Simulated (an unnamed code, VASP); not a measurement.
**PdPt2Se6: VASP beside the unnamed code**

```
Pd Pt Se
1.0
     3.74901    0.00000    0.00000
    -1.87451    3.24674    0.00000
     0.00000    0.00000   18.97697
Pd Pt Se
1 2 6
Direct
  0.00000 0.00000 0.00000
  0.00000 0.00000 0.32858
  0.00000 0.00000 0.67142
  0.33333 0.66667 0.06869
  0.33333 0.66667 0.39756
  0.33333 0.66667 0.74033
  0.66667 0.33333 0.25967
  0.66667 0.33333 0.60244
  0.66667 0.33333 0.93131
```

Alike in both runs: functional PBE; k mesh 12 × 12 × 2; no spin polarisation.

The unnamed code relaxed the structure, and its values are those at the end. VASP's run is a single point on that final structure, the one shown.

|  | VASP | unnamed code |
| --- | --- | --- |
| version | VASP 6.6.1 | unnamed code |
| potentials or method | VASP PAW PBE potentials, release 64 (Pd, Pt, Se) | scalar-relativistic, plane waves, PAW |
| plane-wave cutoff (eV) | 500 | 420 |
| occupations | gaussian, width 0.01 eV | fixed |
| valence electrons in the cell | 66 | 150 |

```csv
,VASP,unnamed code,unnamed code less VASP
gap on the k mesh at the Fermi level (eV),0.43,0.44,+0.010
least direct gap on the mesh (eV),0.76,0.77,+0.010
pressure (GPa),0.0,0.0,+0.02
```

VASP's potentials hold 66 valence electrons a cell and the unnamed code's 150, so a difference there can come from the potentials and not from the codes.

Neither program's run includes spin-orbit coupling.

Time and hardware:

|  | VASP | unnamed code |
| --- | --- | --- |
| wall time | not given | 6.5 min |
| run on | 1 core | 1 thread |
| processor | virtual AMD Turin | Arm Neoverse V2 |
| launch command | `mpirun -np 1 vasp_std > vasp.out` | `dft run input.yaml --threads 1 --pin off --max-ram 2560MiB --backend cpu --events-out ev --progress --plain --runs-dir out` |

Each run was timed once on a host shared with other jobs, which can slow it. The unnamed code's time covers its whole relaxation, of 9 steps. The unnamed code was a development build.
